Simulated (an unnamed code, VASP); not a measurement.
SiO3 in VASP and in the unnamed code

File INCAR:

```
SYSTEM = SiO3
PREC     = Accurate       ! precision mode
ENCUT    = 600            ! plane-wave cutoff, eV
EDIFF    = 1E-6           ! SCF threshold, eV
ISMEAR   = 0              ! smearing method
SIGMA    = 0.1            ! smearing width, eV
LREAL    = .False.        ! projectors in reciprocal space
LASPH    = .True.         ! aspherical terms in the spheres
NELM     = 120            ! most SCF steps
ALGO     = Normal         ! electronic algorithm
ISIF     = 2              ! what is computed and relaxed
LWAVE    = .False.        ! write WAVECAR
LCHARG   = .False.        ! write CHGCAR
GGA      = PE             ! functional
NBANDS   = 19             ! bands
GGA_COMPAT= .False.
```

The input KPOINTS:

```
Automatic mesh
0
Gamma
  6 6 6
  0 0 0
```

The input POSCAR:

```
SiO3
1.0
    3.4695691939      0.0000000000      0.0000000000
    0.0000000000      3.4695691939      0.0000000000
    0.0000000000      0.0000000000      3.4695691939
Si O
1 3
Direct
    0.0000000000      0.0000000000      0.0000000000
    0.0000000000      0.5000000000      0.0000000000
    0.0000000000      0.0000000000      0.5000000000
    0.5000000000      0.0000000000      0.0000000000
```

Input for the unnamed code:

```yaml
crystal:
  lattice:
    - [3.4695691939, 0.0, 0.0]
    - [0.0, 3.4695691939, 0.0]
    - [0.0, 0.0, 3.4695691939]
  atoms:
    - { symbol: Si, position: [0.0, 0.0, 0.0] }
    - { symbol: O, position: [0.0, 0.5, 0.0] }
    - { symbol: O, position: [0.0, 0.0, 0.5] }
    - { symbol: O, position: [0.5, 0.0, 0.0] }
basis:
  ecutwfc: 420
kpoints:
  mp_grid: { grid: [6, 6, 6] }
hamiltonian:
  xc: pbe
scf:
  occupations: { method: gaussian, width: 0.1 }
  lower_state_search: "off"
output:
  forces: true
  stress: true
  eigenvalues: true
```

Change from the starting cell: species swapped into the FeF3 type (R-3c, No. 167).

Alike in both runs: task single point; functional PBE; k mesh 6 × 6 × 6; occupations gaussian, width 0.1 eV; no spin polarisation.

|  | VASP | unnamed code |
| --- | --- | --- |
| version | VASP 6.6.1 | unnamed code |
| potentials or method | VASP PAW PBE potentials, release 64 (Si, O), cutoff 600 eV | scalar-relativistic, plane waves, PAW |
| valence electrons in the cell | 22 | 22 |

|  | VASP | unnamed code | unnamed code less VASP |
| --- | --- | --- | --- |
| gap on the k mesh at the Fermi level (eV) | none | none | - |
| pressure (GPa) | 0.0 | 0.3 | +0.26 |

A gap of «none» marks a metal or a gap that the smearing closes.

Time and hardware:

- unnamed code: 0.57 s of wall time on 1 thread of an AMD EPYC 9R45 (Zen 5), started by `dft run input.yaml --threads 1 --pin off --max-ram 2560MiB --backend cpu --events-out ev --progress --plain --runs-dir out`.

Each run was timed once on a host shared with other jobs, which can slow it. A time includes anything else that the run computed. The unnamed code was a development build. These times show the scale of the cost.
